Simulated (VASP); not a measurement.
# BP (F-43m) in VASP: further runs, part 2 of 2

VASP 6.6.1. Earlier steps stand in the parts before.

## Step 3: Single point, PBE

The input, INCAR:

```
SYSTEM = BP
ALGO = Normal
EDIFF = 1E-6
ENCUT = 520
GGA = PE
ISIF = 2
ISMEAR = 0
LASPH = .TRUE.
LCHARG = .TRUE.
LELF = .TRUE.
LREAL = .FALSE.
LVHAR = .TRUE.
LWAVE = .FALSE.
NBANDS = 16
NELM = 100
PREC = Accurate
SIGMA = 0.1
```

The input, KPOINTS:

```
k-points
0
G
  6 6 6
  0 0 0
```

The input, POSCAR:

```
BP
1.0
   -2.2741520094      0.0000000000     -2.2741520094
   -2.2741520094     -2.2741520094      0.0000000000
   -4.5483040188      2.2741520094      2.2741520094
B P
2 2
Direct
    0.5000000000      0.5000000000      0.5000000000
    1.0000000000      1.0000000000      0.0000000000
    0.6250000000      0.6250000000      0.1250000000
    0.1250000000      0.1250000000      0.6250000000
```

Potentials or basis: VASP PAW PBE potentials, release 64 (B, P).

On the command line:

```
$ cat potpaw_PBE.64/B/POTCAR potpaw_PBE.64/P/POTCAR > POTCAR
$ mpirun -np 1 vasp_std > vasp.out
```

OUTCAR:

```text
SYSTEM = BP
   EDIFF = 1E-6
   ENCUT = 520
   GGA = PE
   ISIF = 2
   ISMEAR = 0
   LASPH = .TRUE.
   LREAL = .FALSE.
   NELM = 100
   PREC = Accurate

 ion  position               nearest neighbor table
   1  0.500  0.500  0.500-   4 1.97   4 1.97   3 1.97   4 1.97
   2  0.000  0.000  0.000-   3 1.97   3 1.97   3 1.97   4 1.97
   3  0.625  0.625  0.125-   1 1.97   2 1.97   2 1.97   2 1.97
   4  0.125  0.125  0.625-   1 1.97   2 1.97   1 1.97   1 1.97

  LATTYP: Found a trigonal (rhomboedric) cell.
 ALAT       =     5.5705120206
 COS(alpha) =     0.8333333333

  Lattice vectors:

 A1 = (  -2.2741520094,   2.2741520094,   4.5483040188)
 A2 = (  -2.2741520094,   4.5483040188,   2.2741520094)
 A3 = (  -4.5483040188,   2.2741520094,   2.2741520094)

Analysis of symmetry for initial positions (statically):
=====================================================================
 Subroutine PRICEL returns following result:

  LATTYP: Found a face centered cubic cell.
 ALAT       =     4.5483040188

  Lattice vectors:
[... 180 lines left out ...]
  ext. energy  EPLUGINS =         0.00000000
  ---------------------------------------------------
  free energy    TOTEN  =       -25.84512082 eV

  energy without entropy =      -25.84512082  energy(sigma->0) =      -25.84512082

 E-fermi :   7.8010     XC(G=0): -10.8766

 val. band max:        7.3558036254   @ k =   0.0000   0.0000   0.0000
 cond. band min:       8.6996040738   @ k =   0.5000   0.5000  -0.0000
 fundamental gap:      1.3438004483
 Fermi energy:         7.8010135888

 k-point     1 :       0.0000    0.0000    0.0000
  band No.  band energies     occupation
      1      -8.0453      2.00000
      2      -4.7477      2.00000
      3      -1.6296      2.00000
      4       5.6059      2.00000
      5       5.6059      2.00000
      6       7.3553      2.00000
[... 433 lines left out ...]
      3       0.1686      2.00000
      4       0.7595      2.00000
      5       3.2315      2.00000
      6       3.6815      2.00000
[... 8 lines left out ...]
     15      17.4442      0.00000
     16      17.4621      0.00000

 [... further k-points ...]
[... 5 lines left out ...]
  --------------------------------------------------------------------------------------
  -------------------------------------------------------------------------------------
  Total       -0.0446845     -0.0446845     -0.0446845      0.0361134     -0.0361134      0.0361134
  in kB       -1.5217706     -1.5217706     -1.5217706      1.2298743     -1.2298743      1.2298743
  external PRESSURE =      -1.5217706 kB  Pullay stress =       0.0000000 kB

 VOLUME and BASIS-vectors are now :
 -----------------------------------------------------------------------------
  energy-cutoff  :      520.00
  volume of cell :       47.05
      direct lattice vectors                 reciprocal lattice vectors
    -2.274152009  0.000000000 -2.274152009    -0.109931086  0.109931086 -0.329793258
    -2.274152009 -2.274152009  0.000000000    -0.109931086 -0.329793258  0.109931086
    -4.548304019  2.274152009  2.274152009    -0.109931086  0.109931086  0.109931086

 POSITION                                       TOTAL-FORCE (eV/Angst)
 -----------------------------------------------------------------------------------
     -4.54830      0.00000      0.00000        -0.004063      0.004063      0.004063
      0.00000      0.00000      0.00000        -0.004063      0.004063      0.004063
     -3.41123     -1.13708     -1.13708         0.004063     -0.004063     -0.004063
     -3.41123      1.13708      1.13708         0.004063     -0.004063     -0.004063
 -----------------------------------------------------------------------------------
    total drift:                                0.000007     -0.000008     -0.000008

  FREE ENERGIE OF THE ION-ELECTRON SYSTEM (eV)
  ---------------------------------------------------
  free  energy   TOTEN  =       -25.8451208170 eV

  energy  without entropy=      -25.8451208170  energy(sigma->0) =      -25.84512082
```

OSZICAR:

```text
N       E                     dE             d eps       ncg     rms          rms(c)
DAV:   1     0.298036994712E+02    0.29804E+02   -0.69099E+03  1024   0.893E+02
DAV:   2    -0.250976439957E+02   -0.54901E+02   -0.49496E+02  1416   0.151E+02
DAV:   3    -0.272215330260E+02   -0.21239E+01   -0.21117E+01  1464   0.279E+01
DAV:   4    -0.272363314415E+02   -0.14798E-01   -0.14797E-01  1200   0.278E+00
DAV:   5    -0.272364998776E+02   -0.16844E-03   -0.16843E-03  1448   0.291E-01    0.101E+01
DAV:   6    -0.260327261043E+02    0.12038E+01   -0.11948E+00  1288   0.695E+00    0.562E+00
DAV:   7    -0.258586174771E+02    0.17411E+00   -0.40857E-01  1328   0.367E+00    0.162E+00
DAV:   8    -0.258441310826E+02    0.14486E-01   -0.39632E-02  1264   0.127E+00    0.272E-01
DAV:   9    -0.258447674734E+02   -0.63639E-03   -0.25477E-03  1248   0.329E-01    0.997E-02
DAV:  10    -0.258450528557E+02   -0.28538E-03   -0.29151E-04  1208   0.104E-01    0.356E-02
DAV:  11    -0.258451184428E+02   -0.65587E-04   -0.69988E-05  1280   0.524E-02    0.342E-02
DAV:  12    -0.258451207827E+02   -0.23399E-05   -0.54791E-06  1216   0.147E-02    0.730E-03
DAV:  13    -0.258451208170E+02   -0.34272E-07   -0.67616E-07   840   0.501E-03
   1 F= -.25845121E+02 E0= -.25845121E+02  d E =-.187445E-11
```

stdout:

```text
POSCAR found type information on POSCAR B P
 POSCAR found :  2 types and       4 ions
 scaLAPACK will be used
 LDA part: xc-table for (Slater+PW92), standard interpolation
 POSCAR, INCAR and KPOINTS ok, starting setup
 FFT: planning ... GRIDC
 FFT: planning ... GRID_SOFT
 FFT: planning ... GRID
 WAVECAR not read
 entering main loop
```

Wall time 26 s (1 thread of Intel Xeon Platinum 8375C at 2.90GHz (Ice Lake), shared host); peak memory 0.16 GiB.

The run converged, but its numbers aren't listed here, since they failed a check.

Caveat: the result breaks the symmetry of the cell.

## Step 4: Relaxation of cell and atoms, PBE

This run uses another cell than the first one, of 11.68 Å³/atom, 0.903 times its volume.

The input, INCAR:

```
SYSTEM = BP
  PREC = Accurate
  ENCUT = 600
  EDIFF = 1E-7
  ISMEAR = 0
  SIGMA = 0.02
  LREAL = .False.
  LASPH = .True.
  NELM = 80
  ALGO = Normal
  ISIF = 3
  LWAVE = .False.
  LCHARG = .False.
  GGA = PE
  IBRION = 2
  NSW = 100
  EDIFFG = -0.01
```

The input, KPOINTS:

```
Automatic mesh
0
Gamma
  10 10 10
  0 0 0
```

The input, POSCAR:

```
BP
1.0
    0.0000000000      2.2690000500      2.2690000500
    2.2690000500      0.0000000000      2.2690000500
    2.2690000500      2.2690000500      0.0000000000
B P
1 1
Direct
    0.0000000000      0.0000000000      0.0000000000
    0.2500000000      0.2500000000      0.2500000000
```

Potentials or basis: VASP PAW PBE potentials, release 64 (B, P).

On the command line:

```
$ cat potpaw_PBE.64/B/POTCAR potpaw_PBE.64/P/POTCAR > POTCAR
$ mpirun -np 1 vasp_std > vasp.out
```

OUTCAR:

```text
SYSTEM = BP
   PREC = Accurate
   ENCUT = 600
   EDIFF = 1E-7
   ISMEAR = 0
   LREAL = .False.
   LASPH = .True.
   NELM = 80
   ISIF = 3
   GGA = PE
   IBRION = 2
   NSW = 100
   EDIFFG = -0.01

 ion  position               nearest neighbor table
   1  0.000  0.000  0.000-   2 1.97   2 1.97   2 1.97   2 1.97
   2  0.250  0.250  0.250-   1 1.97   1 1.97   1 1.97   1 1.97

  LATTYP: Found a face centered cubic cell.
 ALAT       =     4.5380001000

  Lattice vectors:

 A1 = (   0.0000000000,   2.2690000500,   2.2690000500)
 A2 = (   2.2690000500,   0.0000000000,   2.2690000500)
 A3 = (   2.2690000500,   2.2690000500,   0.0000000000)

Analysis of symmetry for initial positions (statically):
=====================================================================
 Subroutine PRICEL returns:
[... 251 lines left out ...]
  free energy    TOTEN  =       -12.93243715 eV

  energy without entropy =      -12.93243715  energy(sigma->0) =      -12.93243715

 E-fermi :   7.5156     XC(G=0): -10.8837

 val. band max:        7.3680309730   @ k =   0.0000   0.0000   0.0000
 cond. band min:       8.6148274140   @ k =   0.4000   0.4000   0.0000
 fundamental gap:      1.2467964410
 Fermi energy:         7.5156396567

 k-point     1 :       0.0000    0.0000    0.0000
  band No.  band energies     occupation
      1      -8.0434      2.00000
      2       7.3680      2.00000
      3       7.3680      2.00000
      4       7.3680      2.00000
      5      10.7608      0.00000
      6      10.7608      0.00000
      7      10.7608      0.00000
      8      14.6598      0.00000
[... 243 lines left out ...]
 k-point    24 :       0.4000    0.3000    0.0000
  band No.  band energies     occupation
      1      -5.1183      2.00000
      2       1.2199      2.00000
      3       3.3400      2.00000
      4       3.8698      2.00000
      5       9.1839      0.00000
      6      10.9928      0.00000
      7      16.8073      0.00000
      8      16.8211      0.00000

 [... further k-points ...]
[... 5 lines left out ...]
  --------------------------------------------------------------------------------------
  -------------------------------------------------------------------------------------
  Total        0.0011774      0.0011774      0.0011774      0.0000000      0.0000000      0.0000000
  in kB        0.0803040      0.0803040      0.0803040      0.0000000      0.0000000      0.0000000
  external PRESSURE =       0.0803040 kB  Pullay stress =       0.0000000 kB
[... 17 lines left out ...]
  FREE ENERGIE OF THE ION-ELECTRON SYSTEM (eV)
  ---------------------------------------------------
  free  energy   TOTEN  =       -12.9324371477 eV

  energy  without entropy=      -12.9324371477  energy(sigma->0) =      -12.93243715

 reached required accuracy - stopping structural energy minimisation
```

Wall time 38 s (1 thread of Intel Xeon Platinum 8375C at 2.90GHz (Ice Lake), shared host); peak memory 0.15 GiB.

Results:

* Free energy: -12.9324 eV
* Relaxed volume: 11.75 Å³/atom
* Relaxed cell: a = 3.215 Å, b = 3.215 Å, c = 3.215 Å, α = 60.00°, β = 60.00°, γ = 60.00°
* Space group after relaxing (to 0.05 Å): F-43m (No. 216)
* Energy gained by relaxing: 0.2 meV/atom
* Ionic steps: 3
* Pressure after relaxing: 0.0 GPa
* Band gap on the k mesh: 1.25 eV, indirect (least direct gap 3.39 eV)

The path:
```
step  energy change (eV)  largest force (eV/Å)  pressure (GPa)  volume (Å³)
   1              0.0000                0.0000            0.90        23.36
   2             -0.0002                0.0000           -0.64        23.59
   3             -0.0004                0.0000            0.01        23.49
```

Final structure:
```
B P
1.0
     0.00000    2.27313    2.27313
     2.27313    0.00000    2.27313
     2.27313    2.27313    0.00000
B P
1 1
Cartesian
  0.0000 0.0000 0.0000
  1.1366 1.1366 1.1366
```
